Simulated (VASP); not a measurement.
# ZrF (Pm-3m) in VASP: single point with LDA

Aim: the single point of ZrF with LDA.

Program: VASP 6.6.1. These are calculated values, not measurements. Logs are shortened: lines on timing, memory, paths and dates and some standing lists are left out, and cuts for length are marked.

**1. The cell of the first run**

The structure is cubic, space group Pm-3m (No. 221). The conventional cell has a = 3.046 Å, b = 3.046 Å, c = 3.046 Å, α = 90.00°, β = 90.00°, γ = 90.00°. F (site symmetry m-3m) has 8 Zr at 2.64 Å and 6 F at 3.05 Å within 3.5 Å. Zr (site symmetry m-3m) has 8 F at 2.64 Å and 6 Zr at 3.05 Å within 3.5 Å.

**2. Single point, LDA**

File INCAR:

```
PREC = Accurate
ENCUT = 600
EDIFF = 1E-6
ISMEAR = -1
SIGMA = 0.1
LREAL = False
LASPH = True
NELM = 120
ALGO = Normal
ISIF = 2
LWAVE = False
LCHARG = False
GGA = CA
NBANDS = 16
GGA_COMPAT = False
```

File KPOINTS:

```
Automatic mesh
0
Gamma
  11 11 11
```

File POSCAR:

```
ZrF
1.0
    3.0458090000      0.0000000000      0.0000000000
    0.0000000000      3.0458090000      0.0000000000
    0.0000000000      0.0000000000      3.0458090000
F Zr
1 1
Direct
    0.5000000000      0.5000000000      0.5000000000
    0.0000000000      0.0000000000      0.0000000000
```

Potentials or basis: VASP PAW LDA potentials, release 64 (F, Zr_sv).

Run with:

```console
cat potpaw_LDA.64/F/POTCAR potpaw_LDA.64/Zr_sv/POTCAR > POTCAR
mpirun -np 1 vasp_std > vasp.out
```

OUTCAR:

```text
PREC = Accurate
   ENCUT = 600
   EDIFF = 1E-6
   ISMEAR = -1
   LREAL = False
   LASPH = True
   NELM = 120
   ISIF = 2
   GGA = CA

 ion  position               nearest neighbor table
   1  0.500  0.500  0.500-   2 2.64   2 2.64   2 2.64   2 2.64   2 2.64   2 2.64   2 2.64   2 2.64

   2  0.000  0.000  0.000-   1 2.64   1 2.64   1 2.64   1 2.64   1 2.64   1 2.64   1 2.64   1 2.64

  LATTYP: Found a simple cubic cell.
 ALAT       =     3.0458090000

  Lattice vectors:

 A1 = (   3.0458090000,   0.0000000000,   0.0000000000)
 A2 = (   0.0000000000,   3.0458090000,   0.0000000000)
 A3 = (   0.0000000000,   0.0000000000,   3.0458090000)

Analysis of symmetry for initial positions (statically):
=====================================================================
 Subroutine PRICEL returns:
 Original cell was already a primitive cell.

 Routine SETGRP: Setting up the symmetry group for a
 simple cubic supercell.

 Subroutine GETGRP returns: Found 48 space group operations
 (whereof 48 operations were pure point group operations)
 out of a pool of 48 trial point group operations.

The static configuration has the point symmetry O_h .

Analysis of symmetry for dynamics (positions and initial velocities):
=====================================================================
 Subroutine PRICEL returns:
 Original cell was already a primitive cell.

 Routine SETGRP: Setting up the symmetry group for a
 simple cubic supercell.

 Subroutine GETGRP returns: Found 48 space group operations
 (whereof 48 operations were pure point group operations)
 out of a pool of 48 trial point group operations.

The dynamic configuration has the point symmetry O_h .

 Subroutine INISYM returns: Found 48 space group operations
 (whereof 48 operations are pure point group operations),
 and found     1 'primitive' translations

----------------------------------------------------------------------------------------

                                     Primitive cell

  volume of cell :      28.2558

  direct lattice vectors                    reciprocal lattice vectors
     3.045809000  0.000000000  0.000000000     0.328319996  0.000000000  0.000000000
     0.000000000  3.045809000  0.000000000     0.000000000  0.328319996  0.000000000
     0.000000000  0.000000000  3.045809000     0.000000000  0.000000000  0.328319996

  length of vectors
     3.045809000  3.045809000  3.045809000     0.328319996  0.328319996  0.328319996

[... 79 lines left out ...]
   NELM   =    120;   NELMIN=  2; NELMDL= -5     # of ELM steps
   EDIFF  = 0.1E-05   stopping-criterion for ELM
   LREAL  =      F    real-space projection
   EDIFFG = 0.1E-04   stopping-criterion for IOM
   NSW    =      0    number of steps for IOM
   IBRION =     -1    ionic relax: 0-MD 1-quasi-New 2-CG
   NFREE  =      0    steps in history (QN), initial steepest desc. (CG)
   ISIF   =      2    stress and relaxation
   ISYM   =      2    0-nonsym 1-usesym 2-fastsym
   POTIM  = 0.5000    time-step for ionic-motion
   TEBEG  =    0.0;   TEEND  =   0.0 temperature during run
   PSTRESS=    0.0 pullay stress
   NELECT =      19.0000    total number of electrons
   NUPDOWN=      -1.0000    fix difference up-down
   EMIN   =  10.00;   EMAX   =-10.00  energy-range for DOS
   EFERMI =   0.00;   METHOD = LEGACY
   ISMEAR =    -1;   SIGMA  =   0.10  broadening in eV -4-tet -1-fermi 0-gaus
   EFERMI_NEDOS =   21; number of points for ismear=-14 and -15
   IALGO  =     38    algorithm
   IMIX   =      4    mixing-type and parameters
     AMIX     =   0.40;   BMIX     =  1.00
     AMIX_MAG =   1.60;   BMIX_MAG =  1.00
  volume/ion in A,a.u.               =      14.13        95.34
  Fermi-wavevector in a.u.,A,eV,Ry     =   1.434245  2.710330 27.987986  2.057059
  Thomas-Fermi vector in A             =   2.553675
   LORBIT       =      0    0 simple, 1 ext, 2 COOP (PROOUT), +10 PAW based schemes
   GGA     = CA    functional components
   LHFCALC =     F    Hartree Fock is set to
   AEXX    =    0.0000 exact exchange contribution
   IVDW    =     0    specifies the selected vdW correction
   LEPSILON=     F    determine dielectric tensor
   LRPA    =     F    only Hartree local field effects (RPA)
 non-spin polarized calculation
  energy-cutoff  :      600.00
  volume of cell :       28.26
 maximum number of plane-waves:       954
   NGX = 13   NGY = 13   NGZ = 13

 number of electron      19.0000012 magnetization

 Free energy of the ion-electron system (eV)
  ---------------------------------------------------
  ext. energy  EPLUGINS =         0.00000000
  ---------------------------------------------------
  free energy    TOTEN  =       -13.82004802 eV

  energy without entropy =      -13.74382745  energy(sigma->0) =      -13.78193773

 E-fermi :   9.7360     XC(G=0): -11.9510

 val. band max:        9.7028968390   @ k =   0.3636   0.0909   0.0909
 cond. band min:       9.7369513313   @ k =   0.2727   0.1818   0.1818
 fundamental gap:      0.0340544923
 Fermi energy:         9.7359921550

 k-point     1 :       0.0000    0.0000    0.0000
  band No.  band energies     occupation
      1     -39.4721      2.00000
      2     -17.2730      2.00000
      3     -17.2730      2.00000
      4     -17.2730      2.00000
      5     -16.4286      2.00000
      6       2.2047      2.00000
[... 433 lines left out ...]
      3     -17.3211      2.00000
      4     -17.2825      2.00000
      5     -15.8945      2.00000
      6       0.9885      2.00000
[... 8 lines left out ...]
     15      20.6713      0.00000
     16      21.0720      0.00000

 [... further k-points ...]

------------------------ aborting loop because EDIFF is reached ----------------------------------------

  FORCE on cell =-STRESS in cart. coord.  units (eV):
  Direction    XX          YY          ZZ          XY          YZ          ZX
  --------------------------------------------------------------------------------------
  -------------------------------------------------------------------------------------
  Total       -0.3963015     -0.3963015     -0.3963015      0.0000000      0.0000000     -0.0000000
  in kB      -22.4713057    -22.4713057    -22.4713057      0.0000000      0.0000000     -0.0000000
  external PRESSURE =     -22.4713057 kB  Pullay stress =       0.0000000 kB

 VOLUME and BASIS-vectors are now :
 -----------------------------------------------------------------------------
  energy-cutoff  :      600.00
  volume of cell :       28.26
      direct lattice vectors                 reciprocal lattice vectors
     3.045809000  0.000000000  0.000000000     0.328319996  0.000000000  0.000000000
     0.000000000  3.045809000  0.000000000     0.000000000  0.328319996  0.000000000
     0.000000000  0.000000000  3.045809000     0.000000000  0.000000000  0.328319996

 POSITION                                       TOTAL-FORCE (eV/Angst)
 -----------------------------------------------------------------------------------
      1.52290      1.52290      1.52290         0.000000      0.000000      0.000000
      0.00000      0.00000      0.00000         0.000000      0.000000      0.000000
 -----------------------------------------------------------------------------------
    total drift:                                0.000000      0.000000     -0.000000

  FREE ENERGIE OF THE ION-ELECTRON SYSTEM (eV)
  ---------------------------------------------------
  free  energy   TOTEN  =       -13.8200480173 eV

  energy  without entropy=      -13.7438274506  energy(sigma->0) =      -13.78193773
```

stdout:

```text
POSCAR found type information on POSCAR F Zr
 POSCAR found :  2 types and       2 ions
 scaLAPACK will be used
 LDA part: xc-table for (Slater(with rela. corr.)+CA(PZ))
 , standard interpolation
 POSCAR, INCAR and KPOINTS ok, starting setup
 FFT: planning ... GRIDC
 FFT: planning ... GRID_SOFT
 FFT: planning ... GRID
 WAVECAR not read
 entering main loop
```

Run time: 12 s. Hardware: 1 thread of Intel Xeon 8481C, shared host; peak memory 0.15 GiB.

What came out:

| Item | Value |
| --- | --- |
| Free energy | -13.8200 eV |
| Pressure | -2.2 GPa |
| Band gap on the k mesh | zero (an odd number of electrons rules out a gap without spin polarisation) |

Levels at points of the mesh, in eV from the Fermi level:
```csv
k point,band 6,band 7,band 8,band 9,band 10,band 11,band 12,band 13,band 14,band 15
"(0.00, 0.00, 0.00)",-7.53,-7.53,-7.53,-2.57,-2.52,-2.52,3.72,3.72,3.72,14.15
```

Caveat: an odd number of electrons without spin polarisation forces a metal; a magnetic or distorted state may lie lower.

The gap in the log of VASP goes by the Fermi energy; the results here count the filled bands.